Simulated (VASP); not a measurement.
# CmBrN (P4/nmm) in VASP: single point with PBE

Aim: the single point of CmBrN with PBE.

Program: VASP 6.6.1. These are calculated values, not measurements. Logs are shortened: lines on timing, memory, paths and dates and some standing lists are left out, and cuts for length are marked.

### 1 The cell of the first run

It takes space group P4/nmm (No. 129, tetragonal). The conventional cell has a = 4.202 Å, b = 4.202 Å, c = 7.409 Å, α = 90.00°, β = 90.00°, γ = 90.00°. Within 3.4 Å of Cm (site symmetry 4mm) lie 4 N at 2.60 Å and 5 Br at 3.16 to 3.29 Å. Within 3.4 Å of N (site symmetry -4m2) lie 4 Cm at 2.60 Å and 4 N at 2.97 Å and 4 Br at 3.34 Å. Within 4.3 Å of Br (site symmetry 4mm) lie 6 Cm at 3.16 to 4.12 Å and 4 N at 3.34 Å and 8 Br at 3.71 to 4.20 Å.

### 2 Single point, PBE, collinear spin

Contents of INCAR:

```
PREC     = Accurate       # precision mode
ENCUT    = 520            # plane-wave cutoff, eV
EDIFF    = 1E-7           # SCF threshold, eV
ISMEAR   = 0              # smearing method
SIGMA    = 0.05           # smearing width, eV
LREAL    = False          # projectors in reciprocal space
LASPH    = True           # aspherical terms in the spheres
NELM     = 150            # most SCF steps
ALGO     = Normal         # electronic algorithm
ISIF     = 2              # what is computed and relaxed
LWAVE    = False          # write WAVECAR
LCHARG   = False          # write CHGCAR
ISPIN    = 2              # spin polarisation
MAGMOM   = 6 6 0 0 0 0    # initial moments
LORBIT   = 11             # projections on sites
LMAXMIX  = 6              # l up to which the mixer works
GGA      = PE             # functional
NBANDS   = 43             # bands
```

Contents of KPOINTS:

```
Automatic mesh
0
Gamma
  6 6 4
```

Contents of POSCAR:

```
CmBrN
1.0
    4.2022726366      0.0000000000      0.0000000000
    0.0000000000      4.2022726366      0.0000000000
    0.0000000000      0.0000000000      7.4086782299
Cm N Br
2 2 2
Direct
    0.5000000000      0.0000000000      0.2058000000
    0.0000000000      0.5000000000      0.7942000000
    0.0000000000      0.0000000000      0.0000000000
    0.5000000000      0.5000000000      0.0000000000
    0.5000000000      0.0000000000      0.6497000000
    0.0000000000      0.5000000000      0.3503000000
```

Potentials or basis: VASP PAW PBE potentials, release 64 (Cm, N, Br).

The run is started by

```console
> cat potpaw_PBE.64/Cm/POTCAR potpaw_PBE.64/N/POTCAR potpaw_PBE.64/Br/POTCAR > POTCAR
> mpirun -np 1 vasp_std > vasp.out
```

OUTCAR:

```text
PREC = Accurate
   ENCUT = 520
   EDIFF = 1E-7
   ISMEAR = 0
   LREAL = False
   LASPH = True
   NELM = 150
   ISIF = 2
   ISPIN = 2
   LORBIT = 11
   GGA = PE

 ion  position               nearest neighbor table
   1  0.500  0.000  0.206-   3 2.60   4 2.60   4 2.60   3 2.60   6 3.16   6 3.16   6 3.16   6 3.16

   2  0.000  0.500  0.794-   3 2.60   4 2.60   3 2.60   4 2.60   5 3.16   5 3.16   5 3.16   5 3.16

   3  0.000  0.000  0.000-   2 2.60   2 2.60   1 2.60   1 2.60
   4  0.500  0.500  0.000-   2 2.60   2 2.60   1 2.60   1 2.60
   5  0.500  0.000  0.650-   2 3.16   2 3.16   2 3.16   2 3.16
   6  0.000  0.500  0.350-   1 3.16   1 3.16   1 3.16   1 3.16

  LATTYP: Found a simple tetragonal cell.
 ALAT       =     4.2022726366
 C/A-ratio  =     1.7630170316

  Lattice vectors:

 A1 = (   4.2022726366,   0.0000000000,   0.0000000000)
 A2 = (   0.0000000000,   4.2022726366,   0.0000000000)
 A3 = (   0.0000000000,   0.0000000000,   7.4086782299)

Analysis of symmetry for initial positions (statically):
=====================================================================
 Subroutine PRICEL returns:
 Original cell was already a primitive cell.

 Routine SETGRP: Setting up the symmetry group for a
 simple tetragonal supercell.

 Subroutine GETGRP returns: Found 16 space group operations
 (whereof  8 operations were pure point group operations)
 out of a pool of 16 trial point group operations.

The static configuration has the point symmetry D_2d.
 The point group associated with its full space group is D_4h.

Analysis of symmetry for dynamics (positions and initial velocities):
=====================================================================
 Subroutine PRICEL returns:
 Original cell was already a primitive cell.

 Routine SETGRP: Setting up the symmetry group for a
 simple tetragonal supercell.

 Subroutine GETGRP returns: Found 16 space group operations
 (whereof  8 operations were pure point group operations)
 out of a pool of 16 trial point group operations.

The dynamic configuration has the point symmetry D_2d.
 The point group associated with its full space group is D_4h.

Analysis of structural, dynamic, and magnetic symmetry:
=====================================================================
 Subroutine PRICEL returns:
 Original cell was already a primitive cell.

 Routine SETGRP: Setting up the symmetry group for a
 simple tetragonal supercell.

 Subroutine GETGRP returns: Found 16 space group operations
 (whereof  8 operations were pure point group operations)
 out of a pool of 16 trial point group operations.

The overall configuration has the point symmetry D_2d.
 The point group associated with its full space group is D_4h.

 Subroutine INISYM returns: Found 16 space group operations
 (whereof  8 operations are pure point group operations),
 and found     1 'primitive' translations

----------------------------------------------------------------------------------------

                                     Primitive cell

  volume of cell :     130.8306

  direct lattice vectors                    reciprocal lattice vectors
     4.202272637  0.000000000  0.000000000     0.237966473  0.000000000  0.000000000
     0.000000000  4.202272637  0.000000000     0.000000000  0.237966473  0.000000000
     0.000000000  0.000000000  7.408678230     0.000000000  0.000000000  0.134976843

  length of vectors
     4.202272637  4.202272637  7.408678230     0.237966473  0.237966473  0.134976843

  position of ions in fractional coordinates (direct lattice)
     0.500000000  0.000000000  0.205800000
     0.000000000  0.500000000  0.794200000
     0.000000000  0.000000000  0.000000000
     0.500000000  0.500000000  0.000000000
     0.500000000  0.000000000  0.649700000
     0.000000000  0.500000000  0.350300000

  ion indices of the primitive-cell ions
   primitive index   ion index
[... 34 lines left out ...]
            Coordinates               Weight
  0.000000  0.000000  0.000000      1.000000
  0.166667  0.000000  0.000000      4.000000
  0.333333  0.000000  0.000000      4.000000
  0.500000  0.000000  0.000000      2.000000
  0.166667  0.166667  0.000000      4.000000
  0.333333  0.166667  0.000000      8.000000
[... 16 lines left out ...]
  0.333333  0.000000  0.500000      4.000000
  0.500000  0.000000  0.500000      2.000000
 [... further k-points ...]
   k-points           NKPTS =     30   k-points in BZ     NKDIM =     30   number of bands    NBANDS=     43
   number of dos      NEDOS =    301   number of ions     NIONS =      6
   total plane-waves  NPLWV =  57344
   dimension x,y,z NGX =    32 NGY =   32 NGZ =   56
   dimension x,y,z NGXF=    64 NGYF=   64 NGZF=  112
   ions per type =               2   2   2
   NGX,Y,Z   is equivalent  to a cutoff of  12.66, 12.66, 12.57 a.u.
   NGXF,Y,Z  is equivalent  to a cutoff of  25.32, 25.32, 25.13 a.u.
 SYSTEM =  unknown system
   PREC   = accura    normal or accurate (medium, high low for compatibility)
   ISTART =      0    job   : 0-new  1-cont  2-samecut
   ICHARG =      2    charge: 1-file 2-atom 10-const
   ISPIN  =      2    spin polarized calculation?
   LNONCOLLINEAR =      F non collinear calculations
   LSORBIT =      F    spin-orbit coupling
   LASPH  =      T    aspherical Exc in radial PAW
   ENCUT  =  520.0 eV  38.22 Ry    6.18 a.u.   7.81  7.81 13.78*2*pi/ulx,y,z
   NELM   =    150;   NELMIN=  2; NELMDL= -5     # of ELM steps
   EDIFF  = 0.1E-06   stopping-criterion for ELM
   LREAL  =      F    real-space projection
   EDIFFG = 0.1E-05   stopping-criterion for IOM
   NSW    =      0    number of steps for IOM
   IBRION =     -1    ionic relax: 0-MD 1-quasi-New 2-CG
   NFREE  =      0    steps in history (QN), initial steepest desc. (CG)
   ISIF   =      2    stress and relaxation
   ISYM   =      2    0-nonsym 1-usesym 2-fastsym
   POTIM  = 0.5000    time-step for ionic-motion
   TEBEG  =    0.0;   TEEND  =   0.0 temperature during run
   PSTRESS=    0.0 pullay stress
   NELECT =      60.0000    total number of electrons
   NUPDOWN=      -1.0000    fix difference up-down
   EMIN   =  10.00;   EMAX   =-10.00  energy-range for DOS
[... 5 lines left out ...]
     AMIX     =   0.40;   BMIX     =  1.00
     AMIX_MAG =   1.60;   BMIX_MAG =  1.00
  volume/ion in A,a.u.               =      21.81       147.15
  Fermi-wavevector in a.u.,A,eV,Ry     =   1.262473  2.385729 21.685492  1.593839
  Thomas-Fermi vector in A             =   2.395880
   LORBIT       =     11    0 simple, 1 ext, 2 COOP (PROOUT), +10 PAW based schemes
   GGA     = PE    functional components
   LHFCALC =     F    Hartree Fock is set to
   AEXX    =    0.0000 exact exchange contribution
   IVDW    =     0    specifies the selected vdW correction
   LEPSILON=     F    determine dielectric tensor
   LRPA    =     F    only Hartree local field effects (RPA)
 spin polarized calculation
 Gauss-broadening in eV      SIGMA  =   0.05
  energy-cutoff  :      520.00
  volume of cell :      130.83
 maximum number of plane-waves:      3552
 NGX is ok and might be reduce to    32
   NGX = 15   NGY = 15   NGZ = 27

 number of electron      59.9999997 magnetization       9.8705946

 number of electron      59.9999999 magnetization      12.0455735

 Free energy of the ion-electron system (eV)
  ---------------------------------------------------
  ext. energy  EPLUGINS =         0.00000000
  ---------------------------------------------------
  free energy    TOTEN  =       -60.48262943 eV

  energy without entropy =      -60.47598960  energy(sigma->0) =      -60.47930952

 E-fermi :   5.5890     XC(G=0): -10.1900

 val. band max:        5.5816916753   @ k =   0.3333   0.0000   0.2500
 cond. band min:       5.5914322213   @ k =   0.5000   0.5000   0.0000
 fundamental gap:      0.0097405461
 Fermi energy:         5.5889912590

 spin component 1

 k-point     1 :       0.0000    0.0000    0.0000
  band No.  band energies     occupation
      1     -45.5905      1.00000
      2     -45.5876      1.00000
      3     -15.5411      1.00000
      4     -15.3364      1.00000
      5     -15.3364      1.00000
      6     -15.3348      1.00000
[... 1069 lines left out ...]
     41       9.8348      0.00000
     42       9.8348      0.00000

 [... further k-points ...]

 spin component 2

 k-point     1 :       0.0000    0.0000    0.0000
  band No.  band energies     occupation
      1     -41.9130      1.00000
      2     -41.9087      1.00000
      3     -13.0952      1.00000
      4     -12.7035      1.00000
      5     -12.7035      1.00000
      6     -12.6880      1.00000
[... 1069 lines left out ...]
     41      10.8099      0.00000
     42      10.8099      0.00000

 [... further k-points ...]

 [bands above 42 left out]

------------------------ aborting loop because EDIFF is reached ----------------------------------------

  FORCE on cell =-STRESS in cart. coord.  units (eV):
  Direction    XX          YY          ZZ          XY          YZ          ZX
  --------------------------------------------------------------------------------------
  -------------------------------------------------------------------------------------
  Total       -7.9180062     -7.9180062     -8.0378311      0.0000000      0.0000000      0.0000000
  in kB      -96.9654994    -96.9654994    -98.4328991      0.0000000      0.0000000      0.0000000
  external PRESSURE =     -97.4546326 kB  Pullay stress =       0.0000000 kB

 VOLUME and BASIS-vectors are now :
 -----------------------------------------------------------------------------
  energy-cutoff  :      520.00
  volume of cell :      130.83
      direct lattice vectors                 reciprocal lattice vectors
     4.202272637  0.000000000  0.000000000     0.237966473  0.000000000  0.000000000
     0.000000000  4.202272637  0.000000000     0.000000000  0.237966473  0.000000000
     0.000000000  0.000000000  7.408678230     0.000000000  0.000000000  0.134976843

 POSITION                                       TOTAL-FORCE (eV/Angst)
 -----------------------------------------------------------------------------------
      2.10114      0.00000      1.52471        -0.000000     -0.000000     -3.626238
      0.00000      2.10114      5.88397         0.000000      0.000000      3.626238
      0.00000      0.00000      0.00000         0.000000      0.000000      0.000000
      2.10114      2.10114      0.00000        -0.000000     -0.000000      0.000000
      2.10114      0.00000      4.81342         0.000000     -0.000000     -0.824381
      0.00000      2.10114      2.59526         0.000000      0.000000      0.824381
 -----------------------------------------------------------------------------------
    total drift:                                0.000000      0.000000     -0.000000

  FREE ENERGIE OF THE ION-ELECTRON SYSTEM (eV)
  ---------------------------------------------------
  free  energy   TOTEN  =       -60.4826294271 eV

  energy  without entropy=      -60.4759896043  energy(sigma->0) =      -60.47930952

 total charge

# of ion       s       p       d       f       tot
--------------------------------------------------
    1        2.135   6.216   0.582   7.041  15.973
    2        2.135   6.216   0.582   7.041  15.973
    3        1.282   2.209   0.000   0.000   3.491
    4        1.282   2.209   0.000   0.000   3.491
    5        1.611   3.270   0.016   0.000   4.897
    6        1.611   3.270   0.016   0.000   4.897
--------------------------------------------------
tot         10.055  23.391   1.196  14.082  48.724

 magnetization (x)

# of ion       s       p       d       f       tot
--------------------------------------------------
    1        0.024  -0.134   0.096   6.603   6.589
    2        0.024  -0.134   0.096   6.603   6.589
    3       -0.021  -0.562   0.000   0.000  -0.583
    4       -0.021  -0.562   0.000   0.000  -0.583
    5        0.001  -0.031   0.004   0.000  -0.026
    6        0.001  -0.031   0.004   0.000  -0.026
--------------------------------------------------
tot          0.008  -1.454   0.199  13.206  11.958
```

Wall time 6.6 min (1 thread of Intel Xeon 6975P-C (Granite Rapids), shared host); peak memory 0.47 GiB.

What came out:

```
Free energy                                           : -60.4826 eV
Pressure                                              : -9.7 GPa
Largest force                                         : 3.626 eV/Å
Net moment                                            : 12.05 μB per cell
Site moments                                          : Cm +6.59; N -0.58; Br -0.03 μB
Valence electrons inside the program's atomic spheres : Cm 15.97; N 3.49; Br 4.90
```

Forces on the atoms (eV/Å):
```
Cm   0.000  0.000 -3.626
Cm   0.000  0.000  3.626
N    0.000  0.000  0.000
N    0.000  0.000  0.000
Br   0.000  0.000 -0.824
Br   0.000  0.000  0.824
```

Stress tensor (GPa, compression positive):
```
-9.70  0.00  0.00
 0.00 -9.70  0.00
 0.00  0.00 -9.84
```

Caveat: the magnetic or orbital state may not be the lowest; the cell stands under tension; spin-orbit coupling is left out, which moves the levels of the heavy elements; forces of over 1 eV/Å act on the atoms, so gaps and moduli don't describe the material at rest. With open d or f shells a metallic result of PBE can be an artefact of self-interaction; +U or a hybrid may open a gap.
